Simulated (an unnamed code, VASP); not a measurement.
PbF2: VASP beside the unnamed code

File POSCAR:

```
PbF2
1.0
    0.0000000000      2.9698500000      2.9698500000
    2.9698500000      0.0000000000      2.9698500000
    2.9698500000      2.9698500000      0.0000000000
Pb F
1 2
Direct
    0.0000000000      0.0000000000      0.0000000000
    0.2500000000      0.2500000000      0.2500000000
    0.7500000000      0.7500000000      0.7500000000
```

INCAR.step1

```
SYSTEM = PbF2
ALGO = Normal
EDIFF = 1E-5
ENCUT = 660
GGA = PE
GGA_COMPAT = .FALSE.
ISMEAR = 0
LASPH = .TRUE.
LCHARG = .FALSE.
LREAL = .FALSE.
LWAVE = .TRUE.
NBANDS = 21
NELM = 120
PREC = Accurate
SIGMA = 0.1
```

INCAR.step2

```
SYSTEM = PbF2
ALGO = Normal
EDIFF = 1E-6
ENCUT = 660
GGA_COMPAT = .FALSE.
ISIF = 2
ISMEAR = 0
ISTART = 1
LASPH = .TRUE.
LCHARG = .FALSE.
LMIXTAU = .TRUE.
LREAL = .FALSE.
LWAVE = .FALSE.
METAGGA = R2SCAN
NBANDS = 21
NELM = 120
PREC = Accurate
SIGMA = 0.1
```

Contents of KPOINTS:

```
k-points
0
G
  6 6 6
  0 0 0
```

Input for the unnamed code:

```yaml
crystal:
  lattice:
    - [0.0, 2.96985, 2.96985]
    - [2.96985, 0.0, 2.96985]
    - [2.96985, 2.96985, 0.0]
  atoms:
    - { symbol: Pb, position: [0.0, 0.0, 0.0] }
    - { symbol: F, position: [0.25, 0.25, 0.25] }
    - { symbol: F, position: [0.75, 0.75, 0.75] }
basis:
  ecutwfc: 500
kpoints:
  mp_grid: { grid: [6, 6, 6] }
hamiltonian:
  xc: r2scan
scf:
  occupations: { method: gaussian, width: 0.1 }
output:
  forces: true
  stress: true
  eigenvalues: true
```

Alike in both runs: task single point; functional r2SCAN; k mesh 6 × 6 × 6; occupations gaussian, width 0.1 eV; no spin polarisation.

```csv
,VASP,unnamed code
version,VASP 6.6.1,unnamed code
potentials or method,"VASP PAW PBE potentials, release 64 (Pb_d, F)","scalar-relativistic, plane waves, PAW"
plane-wave cutoff (eV),660,500
valence electrons in the cell,28,28
```

```csv
,VASP,unnamed code,unnamed code less VASP
gap on the k mesh at the Fermi level (eV),4.97,4.96,-0.002
least direct gap on the mesh (eV),5.08,5.08,-0.005
pressure (GPa),-0.9,-0.7,+0.16
```

VASP's potentials were made for PBE, not for r2SCAN.

Spin-orbit coupling is off throughout.

Cost of the runs:

|  | VASP | unnamed code |
| --- | --- | --- |
| wall time | not given | 3.2 s |
| run on | 1 core | 1 thread |
| processor | Intel Xeon 8259CL | Arm Neoverse V1 |
| launch command | `mpirun -np 1 vasp_std > vasp.out` | `dft run input.yaml --threads 1 --pin off --max-ram 2560MiB --backend cpu --events-out ev --progress --plain --runs-dir out` |

Each time is that of a single run on a shared host, so it is rough. A time includes anything else that the run computed. The unnamed code was a development build. These times show the scale of the cost.
